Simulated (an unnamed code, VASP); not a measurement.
**One calculation of Ti, two programs**

```
Ti
1.0
     0.00000    2.06683    2.06683
     2.06683    0.00000    2.06683
     2.06683    2.06683    0.00000
Ti
1
Direct
  0.00000 0.00000 0.00000
```

Alike in both runs: task relaxation of cell and atoms; functional LDA; k mesh 13 × 13 × 13; occupations fermi-dirac, width 0.1 eV; no spin polarisation.

|  | VASP | unnamed code |
| --- | --- | --- |
| version | VASP 6.6.1 | unnamed code |
| potentials or method | VASP PAW LDA potentials, release 64 (Ti_sv), cutoff 600 eV | plane waves (420 eV) with PAW, scalar-relativistic |
| valence electrons in the cell | 12 | 12 |

The unnamed code gave:

| Quantity | Value |
| --- | --- |
| relaxed volume (Å³/atom) | 16.06 |
| relaxed cell length with the largest relative difference (Å) | 2.832 |

Q: Estimate VASP's values.

A: Relaxed volume (Å³/atom): 16.04; relaxed cell length with the largest relative difference (Å): 2.831.

LDA's correlation is that of Perdew and Zunger in VASP and of Perdew and Wang (1992) in the unnamed code.

Time and hardware:

|  | VASP | unnamed code |
| --- | --- | --- |
| wall time | not given | 3.8 s |
| run on | 1 core | 2 threads |
| processor | Intel Xeon 6975P-C (Granite Rapids) | Arm Neoverse V1 |
| launch command | `mpirun -np 1 vasp_std > vasp.out` | not recorded |

Each run was timed once on a shared host, so it is rough. The unnamed code's time covers its whole relaxation, of 7 steps. The unnamed code was a development build.
